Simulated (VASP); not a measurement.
# Tl (P6_3/mmc) in VASP: notebook

Tl is run at these levels: PBEsol; tasks: single point, relaxation of cell and atoms.

Program: VASP 6.6.1. These are calculated values, not measurements. Logs are shortened: lines on timing, memory, paths and dates and some standing lists are left out, and cuts for length are marked.

### 1 The cell of the first run

The structure is hexagonal, space group P6_3/mmc (No. 194). Conventional cell: a = 3.495 Å, b = 3.495 Å, c = 5.397 Å, α = 90.00°, β = 90.00°, γ = 120.00°. Within 4.4 Å of Tl (site symmetry -6m2) lie 12 Tl at 3.37 to 3.49 Å.

### 2 Single point, PBEsol

INCAR

```
ALGO     = Normal         # electronic algorithm
EDIFF    = 1E-6           # SCF threshold, eV
ENCUT    = 500            # plane-wave cutoff, eV
GGA      = PS             # functional
GGA_COMPAT= F            
ISIF     = 2              # what is computed and relaxed
ISMEAR   = 0              # smearing method
LASPH    = T              # aspherical terms in the spheres
LCHARG   = F              # write CHGCAR
LREAL    = F              # projectors in reciprocal space
LWAVE    = F              # write WAVECAR
NBANDS   = 20             # bands
NELM     = 120            # most SCF steps
PREC     = Accurate       # precision mode
SIGMA    = 0.1            # smearing width, eV
```

KPOINTS

```
k-points
0
Gamma
  6 6 3
```

POSCAR

```
Tl
1.0
    3.4945226145      0.0000000000      0.0000000000
   -1.7472613072      3.0263453582      0.0000000000
    0.0000000000      0.0000000000      5.3970592076
Tl
2
Direct
    0.3333333333      0.6666666667      0.2500000000
    0.6666666667      0.3333333333      0.7500000000
```

Potentials or basis: VASP PAW PBE potentials, release 64 (Tl_d).

Command:

```sh
$ cat potpaw_PBE.64/Tl_d/POTCAR > POTCAR
$ mpirun -np 1 vasp_std > vasp.out
```

OUTCAR:

```text
EDIFF = 1E-6
   ENCUT = 500
   GGA = PS
   ISIF = 2
   ISMEAR = 0
   LASPH = T
   LREAL = F
   NELM = 120
   PREC = Accurate

 ion  position               nearest neighbor table
   1  0.333  0.667  0.250-   2 3.37   2 3.37   2 3.37   2 3.37   2 3.37   2 3.37
   2  0.667  0.333  0.750-   1 3.37   1 3.37   1 3.37   1 3.37   1 3.37   1 3.37

  LATTYP: Found a hexagonal cell.
 ALAT       =     3.4945226145
 C/A-ratio  =     1.5444339050

  Lattice vectors:

 A1 = (   3.4945226145,   0.0000000000,   0.0000000000)
 A2 = (  -1.7472613072,   3.0263453582,   0.0000000000)
 A3 = (   0.0000000000,   0.0000000000,   5.3970592076)

Analysis of symmetry for initial positions (statically):
=====================================================================
 Subroutine PRICEL returns:
 Original cell was already a primitive cell.

 Routine SETGRP: Setting up the symmetry group for a
 hexagonal supercell.

 Subroutine GETGRP returns: Found 24 space group operations
 (whereof 12 operations were pure point group operations)
 out of a pool of 24 trial point group operations.

The static configuration has the point symmetry D_3d.
 The point group associated with its full space group is D_6h.

Analysis of symmetry for dynamics (positions and initial velocities):
=====================================================================
 Subroutine PRICEL returns:
 Original cell was already a primitive cell.

 Routine SETGRP: Setting up the symmetry group for a
 hexagonal supercell.

 Subroutine GETGRP returns: Found 24 space group operations
 (whereof 12 operations were pure point group operations)
 out of a pool of 24 trial point group operations.

The dynamic configuration has the point symmetry D_3d.
 The point group associated with its full space group is D_6h.

 Subroutine INISYM returns: Found 24 space group operations
 (whereof 12 operations are pure point group operations),
 and found     1 'primitive' translations

----------------------------------------------------------------------------------------

                                     Primitive cell

  volume of cell :      57.0773

  direct lattice vectors                    reciprocal lattice vectors
     3.494522615  0.000000000  0.000000000     0.286162120  0.165215777  0.000000000
    -1.747261307  3.026345358  0.000000000     0.000000000  0.330431554  0.000000000
     0.000000000  0.000000000  5.397059208     0.000000000  0.000000000  0.185286090

  length of vectors
     3.494522615  3.494522614  5.397059208     0.330431554  0.330431554  0.185286090

  position of ions in fractional coordinates (direct lattice)
     0.333333333  0.666666667  0.250000000
     0.666666667  0.333333333  0.750000000

  ion indices of the primitive-cell ions
   primitive index   ion index
                 1           1
                 2           2

----------------------------------------------------------------------------------------

 KPOINTS: k-points

Automatic generation of k-mesh.
 Grid dimensions read from file:
 generate k-points for:    6    6    3

 Generating k-lattice:

  Cartesian coordinates                     Fractional coordinates (reciprocal lattice)
     0.047693687  0.027535963  0.000000000     0.166666667  0.000000000  0.000000000
     0.000000000  0.055071926  0.000000000     0.000000000  0.166666667  0.000000000
     0.000000000  0.000000000  0.061762030     0.000000000  0.000000000  0.333333333

  Length of vectors
     0.055071926  0.055071926  0.061762030

  Shift w.r.t. Gamma in fractional coordinates (k-lattice)
     0.000000000  0.000000000  0.000000000

 Subroutine IBZKPT returns following result:
 ===========================================

 Found     14 irreducible k-points:

 Following reciprocal coordinates:
            Coordinates               Weight
  0.000000  0.000000  0.000000      1.000000
  0.166667 -0.000000  0.000000      6.000000
  0.333333 -0.000000  0.000000      6.000000
  0.500000 -0.000000  0.000000      3.000000
  0.166667  0.166667  0.000000      6.000000
  0.333333  0.166667  0.000000     12.000000
  0.333333  0.333333  0.000000      2.000000
  0.000000  0.000000  0.333333      2.000000
  0.166667 -0.000000  0.333333     12.000000
  0.333333 -0.000000  0.333333     12.000000
  0.500000 -0.000000  0.333333      6.000000
  0.166667  0.166667  0.333333     12.000000
  0.333333  0.166667  0.333333     24.000000
  0.333333  0.333333  0.333333      4.000000
   k-points           NKPTS =     14   k-points in BZ     NKDIM =     14   number of bands    NBANDS=     20
   number of dos      NEDOS =    301   number of ions     NIONS =      2
   total plane-waves  NPLWV =  31360
   dimension x,y,z NGX =    28 NGY =   28 NGZ =   40
   dimension x,y,z NGXF=    56 NGYF=   56 NGZF=   80
   ions per type =               2
   NGX,Y,Z   is equivalent  to a cutoff of  13.32, 13.32, 12.32 a.u.
   NGXF,Y,Z  is equivalent  to a cutoff of  26.64, 26.64, 24.64 a.u.
 SYSTEM =  unknown system
   PREC   = accura    normal or accurate (medium, high low for compatibility)
   ISTART =      0    job   : 0-new  1-cont  2-samecut
   ICHARG =      2    charge: 1-file 2-atom 10-const
   ISPIN  =      1    spin polarized calculation?
   LNONCOLLINEAR =      F non collinear calculations
   LSORBIT =      F    spin-orbit coupling
   LASPH  =      T    aspherical Exc in radial PAW
   ENCUT  =  500.0 eV  36.75 Ry    6.06 a.u.   6.37  6.37  9.84*2*pi/ulx,y,z
   NELM   =    120;   NELMIN=  2; NELMDL= -5     # of ELM steps
   EDIFF  = 0.1E-05   stopping-criterion for ELM
   LREAL  =      F    real-space projection
[... 7 lines left out ...]
   TEBEG  =    0.0;   TEEND  =   0.0 temperature during run
   PSTRESS=    0.0 pullay stress
   NELECT =      26.0000    total number of electrons
   NUPDOWN=      -1.0000    fix difference up-down
   EMIN   =  10.00;   EMAX   =-10.00  energy-range for DOS
   EFERMI =   0.00;   METHOD = LEGACY
   ISMEAR =     0;   SIGMA  =   0.10  broadening in eV -4-tet -1-fermi 0-gaus
   EFERMI_NEDOS =   21; number of points for ismear=-14 and -15
   IALGO  =     38    algorithm
   IMIX   =      4    mixing-type and parameters
     AMIX     =   0.40;   BMIX     =  1.00
     AMIX_MAG =   1.60;   BMIX_MAG =  1.00
  volume/ion in A,a.u.               =      28.54       192.59
  Fermi-wavevector in a.u.,A,eV,Ry     =   1.259635  2.380365 21.588102  1.586681
  Thomas-Fermi vector in A             =   2.393185
   LORBIT       =      0    0 simple, 1 ext, 2 COOP (PROOUT), +10 PAW based schemes
   GGA     = PS    functional components
   LHFCALC =     F    Hartree Fock is set to
   AEXX    =    0.0000 exact exchange contribution
   IVDW    =     0    specifies the selected vdW correction
   LEPSILON=     F    determine dielectric tensor
   LRPA    =     F    only Hartree local field effects (RPA)
 non-spin polarized calculation
 Gauss-broadening in eV      SIGMA  =   0.10
  energy-cutoff  :      500.00
  volume of cell :       57.08
 maximum number of plane-waves:      1465
 NGX is ok and might be reduce to    28

 number of electron      25.9999997 magnetization

 Free energy of the ion-electron system (eV)
  ---------------------------------------------------
  ext. energy  EPLUGINS =         0.00000000
  ---------------------------------------------------
  free energy    TOTEN  =        -5.23446594 eV

  energy without entropy =       -5.22074059  energy(sigma->0) =       -5.22760327

 E-fermi :   6.2504     XC(G=0): -10.3772

 val. band max:        6.2038311097   @ k =   0.3333  -0.0000   0.0000
 cond. band min:       6.2845889076   @ k =   0.3333   0.1667   0.3333
 fundamental gap:      0.0807577979
 Fermi energy:         6.2503815030

 k-point     1 :       0.0000    0.0000    0.0000
  band No.  band energies     occupation
      1      -5.3529      2.00000
      2      -5.0851      2.00000
      3      -5.0851      2.00000
      4      -5.0803      2.00000
      5      -5.0240      2.00000
      6      -5.0240      2.00000
[... 12 lines left out ...]
     19      16.8739      0.00000
     20      18.1543      0.00000

 k-point     2 :       0.1667   -0.0000    0.0000
  band No.  band energies     occupation
      1      -5.3074      2.00000
      2      -5.1569      2.00000
      3      -5.0824      2.00000
      4      -5.0703      2.00000
      5      -5.0316      2.00000
      6      -4.9804      2.00000
[... 12 lines left out ...]
     19      16.6216      0.00000
     20      18.2348      0.00000

 k-point     3 :       0.3333   -0.0000    0.0000
  band No.  band energies     occupation
      1      -5.4019      2.00000
      2      -5.2395      2.00000
      3      -5.1754      2.00000
      4      -5.1567      2.00000
      5      -4.9611      2.00000
      6      -4.8585      2.00000
[... 12 lines left out ...]
     19      15.3194      0.00000
     20      16.6200      0.00000

 k-point     4 :       0.5000   -0.0000    0.0000
  band No.  band energies     occupation
      1      -5.4624      2.00000
      2      -5.3276      2.00000
      3      -5.2157      2.00000
      4      -5.1954      2.00000
      5      -4.9038      2.00000
      6      -4.9037      2.00000
[... 12 lines left out ...]
     19      14.6533      0.00000
     20      16.0773      0.00000

 k-point     5 :       0.1667    0.1667    0.0000
  band No.  band energies     occupation
      1      -5.2548      2.00000
      2      -5.2297      2.00000
      3      -5.2091      2.00000
      4      -5.1186      2.00000
      5      -4.9676      2.00000
      6      -4.8825      2.00000
[... 12 lines left out ...]
     19      15.6974      0.00000
     20      17.4142      0.00000
[... 123 lines left out ...]
      6      -4.7575      2.00000
[... 12 lines left out ...]
     19      14.7355      0.00000
     20      15.0199      0.00000

 k-point    12 :       0.1667    0.1667    0.3333
  band No.  band energies     occupation
      1      -5.2796      2.00000
      2      -5.2390      2.00000
      3      -5.1533      2.00000
      4      -5.0465      2.00000
      5      -5.0158      2.00000
      6      -4.9353      2.00000
[... 12 lines left out ...]
     19      17.4483      0.00000
     20      17.6819      0.00000

 k-point    13 :       0.3333    0.1667    0.3333
  band No.  band energies     occupation
      1      -5.3492      2.00000
      2      -5.2745      2.00000
      3      -5.1799      2.00000
      4      -5.1053      2.00000
      5      -5.0613      2.00000
      6      -4.8271      2.00000
[... 12 lines left out ...]
     19      16.7492      0.00000
     20      17.5581      0.00000

 k-point    14 :       0.3333    0.3333    0.3333
  band No.  band energies     occupation
      1      -5.2681      2.00000
      2      -5.2681      2.00000
      3      -5.2293      2.00000
      4      -4.9573      2.00000
      5      -4.9370      2.00000
      6      -4.9370      2.00000
[... 12 lines left out ...]
     19      15.5597      0.00000
     20      19.9625      0.00000

------------------------ aborting loop because EDIFF is reached ----------------------------------------

  FORCE on cell =-STRESS in cart. coord.  units (eV):
  Direction    XX          YY          ZZ          XY          YZ          ZX
  --------------------------------------------------------------------------------------
  -------------------------------------------------------------------------------------
  Total       -0.0139799     -0.0139799     -0.0195452     -0.0000000      0.0000000      0.0000000
  in kB       -0.3924210     -0.3924210     -0.5486410     -0.0000000      0.0000000      0.0000000
  external PRESSURE =      -0.4444943 kB  Pullay stress =       0.0000000 kB

 VOLUME and BASIS-vectors are now :
 -----------------------------------------------------------------------------
  energy-cutoff  :      500.00
  volume of cell :       57.08
      direct lattice vectors                 reciprocal lattice vectors
     3.494522615  0.000000000  0.000000000     0.286162120  0.165215777  0.000000000
    -1.747261307  3.026345358  0.000000000     0.000000000  0.330431554  0.000000000
     0.000000000  0.000000000  5.397059208     0.000000000  0.000000000  0.185286090

 POSITION                                       TOTAL-FORCE (eV/Angst)
 -----------------------------------------------------------------------------------
     -0.00000      2.01756      1.34926        -0.000000     -0.000000     -0.000000
      1.74726      1.00878      4.04779         0.000000      0.000000      0.000000
 -----------------------------------------------------------------------------------
    total drift:                               -0.000000      0.000000      0.000000

  FREE ENERGIE OF THE ION-ELECTRON SYSTEM (eV)
  ---------------------------------------------------
  free  energy   TOTEN  =        -5.2344659412 eV

  energy  without entropy=       -5.2207405945  energy(sigma->0) =       -5.22760327
```

It took 11 s on 1 thread of Intel Xeon (Emerald Rapids), shared host; peak memory 0.17 GiB.

Results:

* Free energy: -5.2345 eV
* Pressure: 0.0 GPa
* Band gap on the k mesh: zero (bands 13 and 14 overlap by 2.70 eV)

Levels at points of the mesh, in eV from the Fermi level:
| k point | band 9 | band 10 | band 11 | band 12 | band 13 | band 14 | band 15 | band 16 | band 17 | band 18 |
| --- | --- | --- | --- | --- | --- | --- | --- | --- | --- | --- |
| (0.00, 0.00, 0.00) | -10.88 | -10.88 | -9.93 | -4.62 | -2.60 | 7.71 | 7.71 | 9.90 | 9.90 | 10.18 |
| (0.50, 0.00, 0.00) | -10.85 | -10.81 | -5.79 | -4.66 | -0.37 | 0.91 | 1.50 | 3.73 | 4.01 | 8.06 |

Caveat: the k points lie up to 0.39 Å⁻¹ apart, too coarse for converged energies and pressures of a metal; the PAW data sets were made with another functional, which shifts forces and pressure a little; spin-orbit coupling is left out, which moves the levels of the heavy elements.

### 3 Relaxation of cell and atoms, PBEsol

INCAR

```
SYSTEM = Tl
PREC = Accurate ; ENCUT = 500
EDIFF = 1E-7 ; ISMEAR = 0
SIGMA = 0.1 ; LREAL = .False.
LASPH = .True. ; NELM = 120
ALGO = Normal ; ISIF = 3
LWAVE = .False. ; LCHARG = .False.
GGA = PS ; IBRION = 2
NSW = 60 ; EDIFFG = -0.01
GGA_COMPAT = .False. ; NELMIN = 4
```

KPOINTS

```
Automatic mesh
0
Gamma
  6 6 3
  0 0 0
```

POSCAR

```
Tl
1.0
    3.4560000000      0.0000000000      0.0000000000
   -1.7280000000      2.9929838000      0.0000000000
    0.0000000000      0.0000000000      5.5250000000
Tl
2
Direct
    0.3333333328      0.6666666656      0.2500000000
    0.6666666672      0.3333333344      0.7500000000
```

Potentials or basis: VASP PAW PBE potentials, release 64 (Tl_d).

Command:

```sh
$ cat potpaw_PBE.64/Tl_d/POTCAR > POTCAR
$ mpirun -np 1 vasp_std > vasp.out
```

OUTCAR:

```text
SYSTEM = Tl
   PREC = Accurate
   ENCUT = 500
   EDIFF = 1E-7
   ISMEAR = 0
   LREAL = .False.
   LASPH = .True.
   NELM = 120
   ISIF = 3
   GGA = PS
   IBRION = 2
   NSW = 60
   EDIFFG = -0.01
   NELMIN = 4

 ion  position               nearest neighbor table
   1  0.333  0.667  0.250-   2 3.41   2 3.41   2 3.41   2 3.41   2 3.41   2 3.41
   2  0.667  0.333  0.750-   1 3.41   1 3.41   1 3.41   1 3.41   1 3.41   1 3.41

  LATTYP: Found a hexagonal cell.
 ALAT       =     3.4560000000
 C/A-ratio  =     1.5986689815

  Lattice vectors:

 A1 = (   3.4560000000,   0.0000000000,   0.0000000000)
 A2 = (  -1.7280000000,   2.9929838000,   0.0000000000)
 A3 = (   0.0000000000,   0.0000000000,   5.5250000000)

[... 173 lines left out ...]
  --------------------------------------------------------------------------------------
  -------------------------------------------------------------------------------------
  Total        0.2511727      0.2511727     -0.6459416      0.0000000      0.0000000      0.0000000
  in kB        7.0416204      7.0416204    -18.1089578      0.0000000      0.0000000      0.0000000
  external PRESSURE =      -1.3419057 kB  Pullay stress =       0.0000000 kB
[... 131 lines left out ...]
--------------------------------------- Ionic step        5  -------------------------------------------

 number of electron      25.9999997 magnetization

 Free energy of the ion-electron system (eV)
  ---------------------------------------------------
  ext. energy  EPLUGINS =         0.00000000
  ---------------------------------------------------
  free energy    TOTEN  =        -5.23452533 eV

  energy without entropy =       -5.22083124  energy(sigma->0) =       -5.22767829

 E-fermi :   6.2590     XC(G=0): -10.3813

 val. band max:        6.2116987366   @ k =   0.3333   0.0000   0.0000
 cond. band min:       6.2933403224   @ k =   0.3333   0.1667   0.3333
 fundamental gap:      0.0816415858
 Fermi energy:         6.2589672578

 k-point     1 :       0.0000    0.0000    0.0000
  band No.  band energies     occupation
      1      -5.3463      2.00000
      2      -5.0775      2.00000
      3      -5.0775      2.00000
      4      -5.0729      2.00000
      5      -5.0163      2.00000
      6      -5.0163      2.00000
[... 298 lines left out ...]
  FREE ENERGIE OF THE ION-ELECTRON SYSTEM (eV)
  ---------------------------------------------------
  free  energy   TOTEN  =        -5.2345253284 eV

  energy  without entropy=       -5.2208312435  energy(sigma->0) =       -5.22767829

 reached required accuracy - stopping structural energy minimisation
```

OSZICAR:

```text
N       E                     dE             d eps       ncg     rms          rms(c)
DAV:   1     0.127724366735E+03    0.12772E+03   -0.14089E+04   476   0.140E+03
DAV:   2    -0.308473675370E+01   -0.13081E+03   -0.12893E+03   483   0.295E+02
DAV:   3    -0.528372027774E+01   -0.21990E+01   -0.21528E+01   574   0.343E+01
[... 37 lines left out ...]
DAV:   3    -0.523455346691E+01    0.49807E-03   -0.16948E-03   481   0.365E-01    0.906E-02
DAV:   4    -0.523452832755E+01    0.25139E-04   -0.83554E-05   489   0.589E-02    0.103E-02
DAV:   5    -0.523452573407E+01    0.25935E-05   -0.24069E-05   480   0.428E-02    0.660E-03
DAV:   6    -0.523452533824E+01    0.39583E-06   -0.93700E-07   486   0.835E-03    0.170E-04
DAV:   7    -0.523452532842E+01    0.98125E-08   -0.11720E-08   244   0.102E-03
   5 F= -.52345253E+01 E0= -.52276783E+01  d E =-.854197E-04
```

It took 32 s on 1 thread of Intel Xeon 8481C, shared host; peak memory 0.18 GiB.

What came out:

```
Free energy                           : -5.2345 eV
Relaxed volume                        : 28.52 Å³/atom
Relaxed cell                          : a = 3.494 Å, b = 3.494 Å, c = 5.395 Å, α = 90.00°, β = 90.00°, γ = 120.00°
Space group after relaxing (to 0.1 Å) : P6_3/mmc (No. 194)
Energy gained by relaxing             : 5.2 meV/atom
Ionic steps                           : 5
Pressure after relaxing               : 0.0 GPa
Band gap on the k mesh                : zero (bands 13 and 14 overlap by 2.70 eV)
```

The path:
| step | energy change (eV) | largest force (eV/Å) | pressure (GPa) | volume (Å³) |
| --- | --- | --- | --- | --- |
| 1 | 0.0000 | 0.0000 | -0.13 | 57.15 |
| 2 | -0.0090 | 0.0000 | 0.01 | 56.94 |
| 3 | -0.0103 | 0.0000 | 0.12 | 56.83 |
| 4 | -0.0103 | 0.0000 | 0.13 | 56.82 |
| 5 | -0.0104 | 0.0000 | 0.00 | 57.03 |

Final structure:
```cif
data_structure
_symmetry_space_group_name_H-M 'P 1'
_symmetry_Int_Tables_number 1
_cell_length_a 3.4936
_cell_length_b 3.4936
_cell_length_c 5.3954
_cell_angle_alpha 90.000
_cell_angle_beta 90.000
_cell_angle_gamma 120.000
_cell_volume 57.03
loop_
_atom_site_label
_atom_site_type_symbol
_atom_site_fract_x
_atom_site_fract_y
_atom_site_fract_z
_atom_site_occupancy
Tl1 Tl 0.33333 0.66667 0.25000 1
Tl2 Tl 0.66667 0.33333 0.75000 1
```

Caveat: the k points lie up to 0.39 Å⁻¹ apart in the final cell, too coarse for converged energies and pressures of a metal; the PAW data sets were made with another functional, which shifts forces and pressure a little; spin-orbit coupling is left out, which moves the levels of the heavy elements.

The gap in the log of VASP goes by the Fermi energy; the results here count the filled bands.